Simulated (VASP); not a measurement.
# BN (P6_3mc) in VASP: single point with LDA

Aim: the single point of BN with LDA.

All numbers are computed with VASP 6.6.1; they aren't measurements. Logs are shortened: lines on timing, memory, paths and dates and some standing lists are left out, and cuts for length are marked.

## 1. The cell of the first run

Symmetry: P6_3mc, No. 186, hexagonal system. Conventional cell: a = 2.523 Å, b = 2.523 Å, c = 4.174 Å, α = 90.00°, β = 90.00°, γ = 120.00°. Within 2.1 Å of B (site symmetry 3m) lie 4 N at 1.55 to 1.56 Å. Within 2.1 Å of N (site symmetry 3m) lie 4 B at 1.55 to 1.56 Å.

## 2. Single point, LDA

Contents of INCAR:

```
SYSTEM = BN
ALGO = Normal ; EDIFF = 1E-6
ENCUT = 600 ; GGA_COMPAT = .False.
ISIF = 2 ; ISMEAR = 0
LASPH = .True. ; LCHARG = .True.
LELF = .True. ; LREAL = .False.
LVHAR = .True. ; LWAVE = .False.
NBANDS = 16 ; NELM = 120
PREC = Accurate ; SIGMA = 0.02
```

Contents of KPOINTS:

```
k-points
0
Gamma
  12 12 6
  0 0 0
```

Contents of POSCAR:

```
BN
1.0
    2.5226904777      0.0000000000      0.0000000000
   -1.2613452389      2.1847140396      0.0000000000
    0.0000000000      0.0000000000      4.1743568478
B N
2 2
Direct
    0.3333333333      0.6666666667      0.0012970296
    0.6666666667      0.3333333333      0.5012970296
    0.3333333333      0.6666666667      0.3757029704
    0.6666666667      0.3333333333      0.8757029704
```

Potentials or basis: VASP PAW LDA potentials, release 64 (B, N).

On the command line:

```
$ cat potpaw_LDA.64/B/POTCAR potpaw_LDA.64/N/POTCAR > POTCAR
$ mpirun -np 1 vasp_std > vasp.out
```

OUTCAR:

```text
SYSTEM = BN
   EDIFF = 1E-6
   ENCUT = 600
   ISIF = 2
   ISMEAR = 0
   LASPH = .True.
   LREAL = .False.
   NELM = 120
   PREC = Accurate

 ion  position               nearest neighbor table
   1  0.333  0.667  0.001-   4 1.55   4 1.55   4 1.55   3 1.56
   2  0.667  0.333  0.501-   3 1.55   3 1.55   3 1.55   4 1.56
   3  0.333  0.667  0.376-   2 1.55   2 1.55   2 1.55   1 1.56
   4  0.667  0.333  0.876-   1 1.55   1 1.55   1 1.55   2 1.56

  LATTYP: Found a hexagonal cell.
 ALAT       =     2.5226904777
 C/A-ratio  =     1.6547241466

  Lattice vectors:

 A1 = (   2.5226904777,   0.0000000000,   0.0000000000)
 A2 = (  -1.2613452389,   2.1847140396,   0.0000000000)
 A3 = (   0.0000000000,   0.0000000000,   4.1743568478)

Analysis of symmetry for initial positions (statically):
=====================================================================
 Subroutine PRICEL returns:
 Original cell was already a primitive cell.

 Routine SETGRP: Setting up the symmetry group for a
 hexagonal supercell.

 Subroutine GETGRP returns: Found 12 space group operations
 (whereof  6 operations were pure point group operations)
 out of a pool of 24 trial point group operations.

The static configuration has the point symmetry C_3v.
 The point group associated with its full space group is C_6v.

Analysis of symmetry for dynamics (positions and initial velocities):
=====================================================================
 Subroutine PRICEL returns:
 Original cell was already a primitive cell.

 Routine SETGRP: Setting up the symmetry group for a
 hexagonal supercell.

 Subroutine GETGRP returns: Found 12 space group operations
 (whereof  6 operations were pure point group operations)
 out of a pool of 24 trial point group operations.

The dynamic configuration has the point symmetry C_3v.
 The point group associated with its full space group is C_6v.

 Subroutine INISYM returns: Found 12 space group operations
 (whereof  6 operations are pure point group operations),
 and found     1 'primitive' translations

----------------------------------------------------------------------------------------

                                     Primitive cell

  volume of cell :      23.0064

  direct lattice vectors                    reciprocal lattice vectors
     2.522690478  0.000000000  0.000000000     0.396402178  0.228862904  0.000000000
    -1.261345239  2.184714040  0.000000000     0.000000000  0.457725808  0.000000000
     0.000000000  0.000000000  4.174356848     0.000000000  0.000000000  0.239557862

  length of vectors
     2.522690478  2.522690478  4.174356848     0.457725808  0.457725808  0.239557862

  position of ions in fractional coordinates (direct lattice)
     0.333333333  0.666666667  0.001297030
     0.666666667  0.333333333  0.501297030
     0.333333333  0.666666667  0.375702970
     0.666666667  0.333333333  0.875702970

  ion indices of the primitive-cell ions
   primitive index   ion index
                 1           1
                 2           2
                 3           3
                 4           4

----------------------------------------------------------------------------------------

 KPOINTS: k-points

Automatic generation of k-mesh.
 Grid dimensions read from file:
 generate k-points for:   12   12    6

 Generating k-lattice:

  Cartesian coordinates                     Fractional coordinates (reciprocal lattice)
     0.033033515  0.019071909  0.000000000     0.083333333  0.000000000  0.000000000
     0.000000000  0.038143817  0.000000000     0.000000000  0.083333333  0.000000000
     0.000000000  0.000000000  0.039926310     0.000000000  0.000000000  0.166666667

  Length of vectors
     0.038143817  0.038143817  0.039926310

  Shift w.r.t. Gamma in fractional coordinates (k-lattice)
     0.000000000  0.000000000  0.000000000

 Subroutine IBZKPT returns following result:
 ===========================================

 Found     76 irreducible k-points:

 Following reciprocal coordinates:
            Coordinates               Weight
  0.000000  0.000000  0.000000      1.000000
  0.083333  0.000000  0.000000      6.000000
  0.166667  0.000000  0.000000      6.000000
  0.250000  0.000000  0.000000      6.000000
  0.333333  0.000000  0.000000      6.000000
  0.416667  0.000000  0.000000      6.000000
[... 16 lines left out ...]
  0.250000  0.000000  0.166667     12.000000
  0.333333  0.000000  0.166667     12.000000
 [... further k-points ...]
   k-points           NKPTS =     76   k-points in BZ     NKDIM =     76   number of bands    NBANDS=     16
   number of dos      NEDOS =    301   number of ions     NIONS =      4
   total plane-waves  NPLWV =  14400
   dimension x,y,z NGX =    20 NGY =   20 NGZ =   36
   dimension x,y,z NGXF=    40 NGYF=   40 NGZF=   72
   ions per type =               2   2
   NGX,Y,Z   is equivalent  to a cutoff of  13.18, 13.18, 14.34 a.u.
   NGXF,Y,Z  is equivalent  to a cutoff of  26.36, 26.36, 28.67 a.u.
 SYSTEM =  BN
   PREC   = accura    normal or accurate (medium, high low for compatibility)
   ISTART =      0    job   : 0-new  1-cont  2-samecut
   ICHARG =      2    charge: 1-file 2-atom 10-const
   ISPIN  =      1    spin polarized calculation?
   LNONCOLLINEAR =      F non collinear calculations
   LSORBIT =      F    spin-orbit coupling
   LASPH  =      T    aspherical Exc in radial PAW
   ENCUT  =  600.0 eV  44.10 Ry    6.64 a.u.   5.04  5.04  8.34*2*pi/ulx,y,z
   NELM   =    120;   NELMIN=  2; NELMDL= -5     # of ELM steps
   EDIFF  = 0.1E-05   stopping-criterion for ELM
   LREAL  =      F    real-space projection
   EDIFFG = 0.1E-04   stopping-criterion for IOM
   NSW    =      0    number of steps for IOM
   IBRION =     -1    ionic relax: 0-MD 1-quasi-New 2-CG
   NFREE  =      0    steps in history (QN), initial steepest desc. (CG)
   ISIF   =      2    stress and relaxation
   ISYM   =      2    0-nonsym 1-usesym 2-fastsym
   POTIM  = 0.5000    time-step for ionic-motion
   TEBEG  =    0.0;   TEEND  =   0.0 temperature during run
   PSTRESS=    0.0 pullay stress
   NELECT =      16.0000    total number of electrons
   NUPDOWN=      -1.0000    fix difference up-down
   EMIN   =  10.00;   EMAX   =-10.00  energy-range for DOS
   EFERMI =   0.00;   METHOD = LEGACY
   ISMEAR =     0;   SIGMA  =   0.02  broadening in eV -4-tet -1-fermi 0-gaus
   EFERMI_NEDOS =   21; number of points for ismear=-14 and -15
   IALGO  =     38    algorithm
   IMIX   =      4    mixing-type and parameters
     AMIX     =   0.40;   BMIX     =  1.00
     AMIX_MAG =   1.60;   BMIX_MAG =  1.00
  volume/ion in A,a.u.               =       5.75        38.81
  Fermi-wavevector in a.u.,A,eV,Ry     =   1.450437  2.740928 28.623482  2.103767
  Thomas-Fermi vector in A             =   2.568049
   LORBIT       =      0    0 simple, 1 ext, 2 COOP (PROOUT), +10 PAW based schemes
   GGA     = CA    functional components
   LHFCALC =     F    Hartree Fock is set to
   AEXX    =    0.0000 exact exchange contribution
   IVDW    =     0    specifies the selected vdW correction
   LEPSILON=     F    determine dielectric tensor
   LRPA    =     F    only Hartree local field effects (RPA)
 non-spin polarized calculation
 Gauss-broadening in eV      SIGMA  =   0.02
  energy-cutoff  :      600.00
  volume of cell :       23.01
 maximum number of plane-waves:       779
   NGX = 11   NGY = 11   NGZ = 17

 number of electron      16.0000002 magnetization

 Free energy of the ion-electron system (eV)
  ---------------------------------------------------
  ext. energy  EPLUGINS =         0.00000000
  ---------------------------------------------------
  free energy    TOTEN  =       -38.76038710 eV

  energy without entropy =      -38.76038710  energy(sigma->0) =      -38.76038710

 E-fermi :   8.0329     XC(G=0): -13.2246

 val. band max:        7.8920828953   @ k =   0.0000   0.0000   0.0000
 cond. band min:      12.7955568385   @ k =   0.3333   0.3333   0.0000
 fundamental gap:      4.9034739433
 Fermi energy:         8.0329153787

 k-point     1 :       0.0000    0.0000    0.0000
  band No.  band energies     occupation
      1     -12.6681      2.00000
      2      -8.3290      2.00000
      3      -3.3160      2.00000
      4       5.7025      2.00000
      5       5.7025      2.00000
      6       7.5959      2.00000
[... 8 lines left out ...]
     15      19.8586      0.00000
     16      24.2025      0.00000

 k-point     2 :       0.0833    0.0000    0.0000
  band No.  band energies     occupation
      1     -12.5131      2.00000
      2      -8.2085      2.00000
      3      -3.1636      2.00000
      4       5.0056      2.00000
      5       5.4086      2.00000
      6       7.3182      2.00000
[... 8 lines left out ...]
     15      20.3105      0.00000
     16      23.9621      0.00000

 k-point     3 :       0.1667    0.0000    0.0000
  band No.  band energies     occupation
      1     -12.0526      2.00000
      2      -7.8630      2.00000
      3      -2.7119      2.00000
      4       3.3196      2.00000
      5       4.7211      2.00000
      6       5.9021      2.00000
[... 8 lines left out ...]
     15      21.4842      0.00000
     16      23.2551      0.00000

 k-point     4 :       0.2500    0.0000    0.0000
  band No.  band energies     occupation
      1     -11.3022      2.00000
      2      -7.3548      2.00000
      3      -1.9826      2.00000
      4       1.3118      2.00000
      5       3.9542      2.00000
      6       4.1170      2.00000
[... 8 lines left out ...]
     15      22.9982      0.00000
     16      23.5089      0.00000
[... 324 lines left out ...]
 k-point    22 :       0.1667    0.0000    0.1667
  band No.  band energies     occupation
      1     -11.8854      2.00000
      2      -8.4393      2.00000
      3      -1.8655      2.00000
      4       3.4660      2.00000
      5       4.8563      2.00000
      6       5.4595      2.00000
[... 8 lines left out ...]
     15      21.1600      0.00000
     16      23.3124      0.00000

 k-point    23 :       0.2500    0.0000    0.1667
  band No.  band energies     occupation
      1     -11.1399      2.00000
      2      -7.8688      2.00000
      3      -1.2820      2.00000
      4       1.5275      2.00000
      5       3.6727      2.00000
      6       4.0970      2.00000
[... 8 lines left out ...]
     15      22.6541      0.00000
     16      23.6102      0.00000

 k-point    24 :       0.3333    0.0000    0.1667
  band No.  band energies     occupation
      1     -10.1476      2.00000
      2      -7.2489      2.00000
      3      -1.1268      2.00000
      4       0.3542      2.00000
      5       1.8497      2.00000
      6       3.4580      2.00000
[... 8 lines left out ...]
     15      24.0672      0.00000
     16      24.4425      0.00000

 [... further k-points ...]
[... 5 lines left out ...]
  --------------------------------------------------------------------------------------
  -------------------------------------------------------------------------------------
  Total        0.1395252      0.1395252      0.1347536     -0.0000000      0.0000000      0.0000000
  in kB        9.7166183      9.7166183      9.3843220     -0.0000000      0.0000000      0.0000000
  external PRESSURE =       9.6058529 kB  Pullay stress =       0.0000000 kB

 VOLUME and BASIS-vectors are now :
 -----------------------------------------------------------------------------
  energy-cutoff  :      600.00
  volume of cell :       23.01
      direct lattice vectors                 reciprocal lattice vectors
     2.522690478  0.000000000  0.000000000     0.396402178  0.228862904  0.000000000
    -1.261345239  2.184714040  0.000000000     0.000000000  0.457725808  0.000000000
     0.000000000  0.000000000  4.174356848     0.000000000  0.000000000  0.239557862

 POSITION                                       TOTAL-FORCE (eV/Angst)
 -----------------------------------------------------------------------------------
     -0.00000      1.45648      0.00541         0.000000      0.000000      0.003226
      1.26135      0.72824      2.09259        -0.000000      0.000000      0.003226
     -0.00000      1.45648      1.56832        -0.000000     -0.000000     -0.003226
      1.26135      0.72824      3.65550        -0.000000     -0.000000     -0.003226
 -----------------------------------------------------------------------------------
    total drift:                               -0.000000      0.000000     -0.000594

  FREE ENERGIE OF THE ION-ELECTRON SYSTEM (eV)
  ---------------------------------------------------
  free  energy   TOTEN  =       -38.7603871036 eV

  energy  without entropy=      -38.7603871036  energy(sigma->0) =      -38.76038710
```

Wall time 52 s (1 thread of Intel Xeon 8481C, shared host); peak memory 0.14 GiB.

What came out:

```yaml
Free_energy: -38.7604 eV
Pressure: 1.0 GPa
Largest_force: 0.003 eV/Å
Band_gap_on_the_k_mesh: 4.90 eV (least direct gap 8.28 eV)
```

Forces on the atoms (eV/Å):
```
B    0.000  0.000  0.003
B    0.000  0.000  0.003
N    0.000  0.000 -0.003
N    0.000  0.000 -0.003
```

Levels at points of the mesh, in eV from the valence-band top:
```csv
k point,band 4,band 5,band 6,band 7,band 8,band 9,band 10,band 11,band 12,band 13
"(0.00, 0.00, 0.00)",-2.19,-2.19,-0.30,0.00,0.00,8.34,8.34,8.63,9.94,11.24
"(0.50, 0.00, 0.00)",-7.94,-7.06,-5.14,-4.60,-2.18,6.71,7.88,10.60,11.66,13.16
"(0.00, 0.00, 0.50)",-5.82,-1.21,-1.21,-1.21,-1.21,9.71,9.71,9.94,9.94,9.94
"(0.50, 0.00, 0.50)",-10.25,-3.89,-3.89,-3.67,-3.67,6.58,6.58,10.15,10.15,14.38
```
